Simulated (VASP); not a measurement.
Here is a VASP 6.6.1 calculation.

File INCAR:

```
SYSTEM = NaCl
ALGO = Normal
EDIFF = 1E-6
ENCUT = 500
GGA = PS
GGA_COMPAT = .FALSE.
ISIF = 2
ISMEAR = -1
LASPH = .TRUE.
LCHARG = .FALSE.
LREAL = .FALSE.
LWAVE = .FALSE.
NBANDS = 14
NELM = 120
PREC = Accurate
SIGMA = 0.08
```

Contents of KPOINTS:

```
k-points
0
G
  12 12 12
  0 0 0
```

File POSCAR:

```
NaCl
1.0
    0.0000000000      2.8009561688      2.8009561688
    2.8009561688      0.0000000000      2.8009561688
    2.8009561688      2.8009561688      0.0000000000
Na Cl
1 1
Direct
    0.0000000000      0.0000000000      0.0000000000
    0.5000000000      0.5000000000      0.5000000000
```

Potentials or basis: VASP PAW PBE potentials, release 64 (Na_pv, Cl).

Launch:

```console
$ cat potpaw_PBE.64/Na_pv/POTCAR potpaw_PBE.64/Cl/POTCAR > POTCAR
$ mpirun -np 1 vasp_std > vasp.out
```

Question: Estimate the band gap on the k mesh.

Answer: 5.01 eV.

Question: Estimate the pressure.

Answer: 0.0 GPa.

Caveat: the PAW data sets were made with another functional, which shifts forces and pressure a little. A k mesh can miss the band edges.

Timing: the PBEsol single point behind this (2 atoms in its input) took 40 s of wall time on one MPI rank of Intel Xeon 8481C. The host was shared with other jobs.
